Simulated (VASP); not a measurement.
Runs of VASP 6.6.1 on PtSe2. Symmetry: P-3m1, No. 164, trigonal system. The conventional cell has a = 3.729 Å, b = 3.729 Å, c = 5.277 Å, α = 90.00°, β = 90.00°, γ = 120.00°. Within 3.3 Å of Pt (site symmetry -3m) lie 6 Se at 2.51 Å. Within 3.5 Å of Se (site symmetry 3m) lie 3 Pt at 2.51 Å and 6 Se at 3.37 to 3.44 Å. 

```tsv
level	k mesh	cutoff (eV)	smearing	grid for exact exchange (PRECFOCK)	share of exact exchange	screening parameter	gap on the mesh (eV)	pressure (GPa)	largest force (eV/Å)
HSE06	6 × 6 × 2	400	fermi-dirac 0.02 eV	Normal	0.25	0.2079 1/Å	0.19	(a)	0.30
PBE	6 × 6 × 4	500	fermi-dirac 0.02 eV	-	-	-	none	3.8	0.17
PBE	6 × 6 × 4	500	gaussian 0.001 eV	-	-	-	none	3.8	0.17
PBE	6 × 6 × 4	500	methfessel-paxton 0.5 eV	-	-	-	none	3.7	0.20
PBE	6 × 6 × 4	500	gaussian 0.2 eV	-	-	-	none	3.8	0.20
```

Alike in all rows: task single point; potentials or basis VASP PAW PBE potentials, release 64 (Pt, Se); no spin polarisation; cell as given.

Task: Estimate the missing entries.

Result: (a) -0.7.

Caveats: some runs use coarse meshes; spin-orbit coupling is left out, which moves the levels of the heavy elements; the cell stands under pressure (at least some runs); the PAW data sets were made with another functional, which shifts forces and pressure a little (at least some runs).

A k mesh can miss the band edges, and the runs leave out spin-orbit coupling on Pt, Se.

A gap of «none» marks levels without a gap at the run's occupations.

Wall-clock times with 3 atoms in the input: PBE single point (4 runs), 9.2 to 28 s each; HSE06 single point, 17 min. They ran on one MPI rank of various AMD EPYC and Intel Xeon processors. Launch command: `mpirun -np 1 vasp_std > vasp.out`. This isn't a like-for-like benchmark. The hosts were shared with other jobs, which can slow a run.
